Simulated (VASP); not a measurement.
Here is a VASP 6.6.1 calculation.

The input INCAR:

```
SYSTEM = Si16O
  PREC = Accurate
  ENCUT = 520
  EDIFF = 1E-6
  ISMEAR = -1
  SIGMA = 0.05
  LREAL = Auto
  LASPH = .TRUE.
  NELM = 150
  ALGO = Normal
  ISIF = 2
  LWAVE = .FALSE.
  LCHARG = .TRUE.
  ISPIN = 2
  MAGMOM = 0 0 0 0 0 0 0 0 0 0 0 0 0 0 0 0 0
  LORBIT = 11
  GGA = PE
  IVDW = 12
  LELF = .TRUE.
  LVHAR = .TRUE.
  NBANDS = 53
```

The input KPOINTS:

```
regular mesh
0
G
  2 2 2
  0 0 0
```

The input POSCAR:

```
Si16O
1.0
    0.0000000000      5.4300000000      5.4300000000
    5.4300000000      0.0000000000      5.4300000000
    5.4300000000      5.4300000000      0.0000000000
Si O
16 1
Direct
   -0.0081123389     -0.0048342541      0.0296777164
    0.1564640884      0.1284714549      0.1050460405
    0.0117863720     -0.0325782689      0.4755432781
    0.1364272560      0.0700184162      0.6645672192
   -0.0080847145      0.4788950276      0.0323204420
    0.1258379374      0.6307182320      0.1312523020
   -0.0176427256      0.4638489871      0.4939410681
    0.0768324125      0.5952854512      0.6478453039
    0.5185819521      0.0126335175      0.0399447514
    0.6272375691      0.1447329650      0.1740147330
    0.4982228361     -0.0026795580      0.5526611418
    0.6396869245      0.1386924494      0.6518784530
    0.5073204420      0.5193278085     -0.0331583794
    0.6301657459      0.6518416206      0.0779926335
    0.4419429098      0.5267863720      0.4877440147
    0.6179097606      0.6396961326      0.5967495396
    0.8024401473      0.2918508287      0.5970994475
```

Potentials or basis: VASP PAW PBE potentials, release 64 (Si, O).

Command:

```sh
$ cat potpaw_PBE.64/Si/POTCAR potpaw_PBE.64/O/POTCAR > POTCAR
$ mpirun -np 1 vasp_std > vasp.out
```

(1) Estimate the net moment.

(2) What does it give for the largest force?

(3) What does it give for the band gap on the k mesh?

Answers

(1) 0.00 μB per cell.

(2) 2.051 eV/Å.

(3) zero (filled and empty bands overlap).

Caveat: the k points lie up to 0.50 Å⁻¹ apart.

Timing: the PBE+D3(BJ) single point behind this (17 atoms in its input) took 5 min of wall time on one MPI rank of Intel Xeon 6975P-C (Granite Rapids). The host was shared with other jobs.
